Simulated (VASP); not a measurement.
A run of VASP 6.6.1 is set up as follows.

File INCAR:

```
SYSTEM = Hf3H4
PREC = Accurate ; ENCUT = 500
EDIFF = 1E-6 ; ISMEAR = 0
SIGMA = 0.2 ; LREAL = .FALSE.
LASPH = .TRUE. ; NELM = 120
ALGO = Normal ; ISIF = 2
LWAVE = .FALSE. ; LCHARG = .FALSE.
GGA = PE ; NBANDS = 26
GGA_COMPAT = .FALSE.
```

Contents of KPOINTS:

```
Automatic mesh
0
G
  4 4 4
  0 0 0
```

POSCAR

```
Hf3H4
1.0
    6.3500907479      0.0000000000      0.0000000000
   -3.1750453739      5.4993399040      0.0000000000
    0.0000000000      0.0000000000      2.9245947915
Hf H
3 4
Direct
    0.5000000000      0.0000000000      0.0000000000
    0.0000000000      0.5000000000      0.0000000000
    0.5000000000      0.5000000000      0.0000000000
    0.3333333333      0.6666666667      0.0000000000
    0.6666666667      0.3333333333      0.0000000000
    0.0000000000      0.0000000000      0.0000000000
    0.0000000000      0.0000000000      0.5000000000
```

Potentials or basis: VASP PAW PBE potentials, release 64 (Hf_pv, H).

Run with:

```sh
$ cat potpaw_PBE.64/Hf_pv/POTCAR potpaw_PBE.64/H/POTCAR > POTCAR
$ mpirun -np 1 vasp_std > vasp.out
```

Problem. What does it give for the pressure?

Solution. 0.2 GPa.

Problem. Estimate the band gap on the k mesh.

Solution. Zero (bands 17 and 18 overlap by 0.50 eV).

Stress tensor (GPa, compression positive):
```
 0.32  0.00  0.00
 0.00  0.32  0.00
 0.00  0.00 -0.15
```

Caveat: the k points lie up to 0.54 Å⁻¹ apart, too coarse for converged energies and pressures of a metal; spin-orbit coupling is left out, which moves the levels of the heavy elements.

Run time: the PBE single point behind this (7 atoms in its input) took 26 s of wall time on one MPI rank of Intel Xeon 8481C. The host was shared with other jobs.
